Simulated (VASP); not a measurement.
Wanted: the native input for a VASP 6.6.1 run.

* Task: single point
* Functional: PBE
* Potentials or basis: VASP PAW PBE potentials, release 64 (Cr_pv, O)
* Cutoff: 600 eV
* k mesh: 19 × 19 × 19
* Occupations: fermi-dirac, width 0.0612256 eV
* Spin: no spin polarisation
* Dipole correction: no
* Further INCAR settings: ALGO = Normal; EDIFF = 1e-06; NBANDS = 22

The structure of Cr2O (antifluorite type) lies in POSCAR:

```
Cr2O
1.0
    0.0000000000      2.5268422562      2.5268422562
    2.5268422562      0.0000000000      2.5268422562
    2.5268422562      2.5268422562      0.0000000000
Cr O
2 1
Direct
    0.2500000000      0.2500000000      0.2500000000
    0.7500000000      0.7500000000      0.7500000000
    0.0000000000      0.0000000000      0.0000000000
```

One way to write it, as run:

INCAR

```
ALGO = Normal ; EDIFF = 1E-6
ENCUT = 600 ; GGA = PE
GGA_COMPAT = False ; ISIF = 2
ISMEAR = -1 ; LASPH = True
LCHARG = True ; LELF = True
LREAL = False ; LVHAR = True
LWAVE = False ; NBANDS = 22
NELM = 120 ; PREC = Accurate
SIGMA = 0.06122561905347299
```

KPOINTS

```
k-points
0
Gamma
  19 19 19
```

Potentials or basis: VASP PAW PBE potentials, release 64 (Cr_pv, O).

The run is started by

```console
$ cat potpaw_PBE.64/Cr_pv/POTCAR potpaw_PBE.64/O/POTCAR > POTCAR
$ mpirun -np 1 vasp_std > vasp.out
```

Results of the run:

The pressure is -10.4 GPa and the band gap on the k mesh is zero (bands 15 and 16 overlap by 0.95 eV).

Caveat: the cell stands under tension; the run has no spin polarisation.

It took 100 s on 1 thread of Intel(R) Xeon(R) 6975P-C (Granite Rapids) (shared host), peak memory 0.29 GiB.
